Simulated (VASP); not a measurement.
**ZrTa2N4: single point with PBE**

Crystal: ZrTa2N4.

```
CELL_PARAMETERS angstrom
5.27512 0.00000 0.01181
0.00000 3.14144 0.00000
-1.69114 0.00000 5.21474
ATOMIC_POSITIONS crystal
Zr 0.00000 0.00000 0.00000
Ta 0.50000 0.00000 0.50000
Ta 0.00000 0.50000 0.50000
N 0.23003 0.00000 0.71747
N 0.74344 0.50000 0.73878
N 0.76997 0.00000 0.28253
N 0.25656 0.50000 0.26122
```

The cell was generated, and may not be a known phase.

- Program: VASP 6.6.1
- Task: single point
- Functional: PBE
- Potentials or basis: VASP PAW PBE potentials, release 64 (Zr_sv, Ta_pv, N)
- Cutoff: 600 eV
- k mesh: 3 × 4 × 2
- Occupations: gaussian, width 0.15 eV
- Spin: no spin polarisation

| Quantity | Value |
| --- | --- |
| Pressure | 0.1 GPa |
| Largest force | 0.063 eV/Å |
| Band gap on the k mesh | zero (bands 27 and 28 overlap by 2.03 eV) |

Forces in eV/Å, atoms in the order of the input:
```
Zr   0.000  0.000  0.000
Ta   0.000  0.000  0.000
Ta   0.000  0.000  0.000
N   -0.051  0.000  0.036
N   -0.014  0.000  0.056
N    0.051  0.000 -0.036
N    0.014  0.000 -0.056
```

Stress tensor (GPa, compression positive):
```
 0.01  0.00 -0.19
 0.00  0.10  0.00
-0.19  0.00  0.11
```

Levels at points of the mesh, in eV from the Fermi level:
| k point | band 25 | band 26 | band 27 | band 28 | band 29 | band 30 |
| --- | --- | --- | --- | --- | --- | --- |
| (0.00, 0.00, 0.00) | -1.91 | -1.69 | -1.56 | -0.05 | 0.61 | 0.96 |
| (0.00, 0.50, 0.00) | -3.26 | -2.92 | 1.11 | 1.42 | 1.89 | 2.09 |
| (0.00, 0.00, 0.50) | -2.08 | -1.61 | -0.46 | -0.01 | 0.41 | 0.91 |
| (0.00, 0.50, 0.50) | -3.49 | -2.39 | -0.39 | 0.75 | 1.31 | 1.51 |

Run time: 92 s on 1 thread of Intel Xeon 8481C, with other jobs on the host, peak memory 0.25 GiB.

Caveat: the k points lie up to 0.60 Å⁻¹ apart, too coarse for converged energies and pressures of a metal; spin-orbit coupling is left out, which moves the levels of the heavy elements.
